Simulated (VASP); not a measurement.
Write the native input for VASP 6.6.1 that does the following.

- Task: relaxation of cell and atoms
- Functional: PBE
- Potentials or basis: VASP PAW PBE potentials, release 64 (Al, Co)
- Cutoff: 600 eV
- k mesh: 8 × 8 × 4
- Occupations: gaussian, width 0.2 eV
- Spin: no spin polarisation
- Dipole correction: no
- Further INCAR settings: ALGO = Fast; EDIFF = 1e-07; IBRION = 2; EDIFFG = -0.025; NSW = 80; ISIF = 3

The structure of AlCo lies in POSCAR:

```
AlCo
1.0
   -0.0395475778      2.8667499851      0.0441105575
   -0.0212799579      0.0441135099      2.8709010404
    5.6621481904     -0.0790951556     -0.0425570673
Al Co
2 2
Direct
    0.5357493440      0.4884381669      0.2551010557
    0.4931743638      0.5110880273      0.7503111239
   -0.0342688178      0.0319311700     -0.0071929986
    0.0053451099     -0.0314573642      0.5017808189
```

The input as run:

INCAR

```
  ALGO = Fast
  EDIFF = 1E-7
  EDIFFG = -0.025
  ENCUT = 600
  GGA = PE
  IBRION = 2
  ISIF = 3
  ISMEAR = 0
  LASPH = True
  LCHARG = False
  LREAL = False
  LWAVE = False
  NELM = 100
  NSW = 80
  PREC = Accurate
  SIGMA = 0.2
```

KPOINTS

```
k-points
0
Gamma
  8 8 4
```

Potentials or basis: VASP PAW PBE potentials, release 64 (Al, Co).

Launch:

```sh
$ cat potpaw_PBE.64/Al/POTCAR potpaw_PBE.64/Co/POTCAR > POTCAR
$ mpirun -np 1 vasp_std > vasp.out
```

Results of the run:

```
Relaxed volume                        : 11.60 Å³/atom
Relaxed cell                          : a = 2.851 Å, b = 2.852 Å, c = 5.704 Å, α = 90.01°, β = 89.97°, γ = 90.04°
Space group after relaxing (to 0.1 Å) : Pm-3m (No. 221)
Energy gained by relaxing             : 62.2 meV/atom
Ionic steps                           : 10
Pressure after relaxing               : 0.1 GPa
Largest force after relaxing          : 0.018 eV/Å
Band gap on the k mesh                : zero (bands 12 and 13 overlap by 0.51 eV)
```

Caveat: the run has no spin polarisation.

It took 12 min on 1 thread of Intel(R) Xeon(R) Platinum 8375C CPU @ 2.90GHz (Ice Lake), with other jobs on the host, peak memory 0.26 GiB.
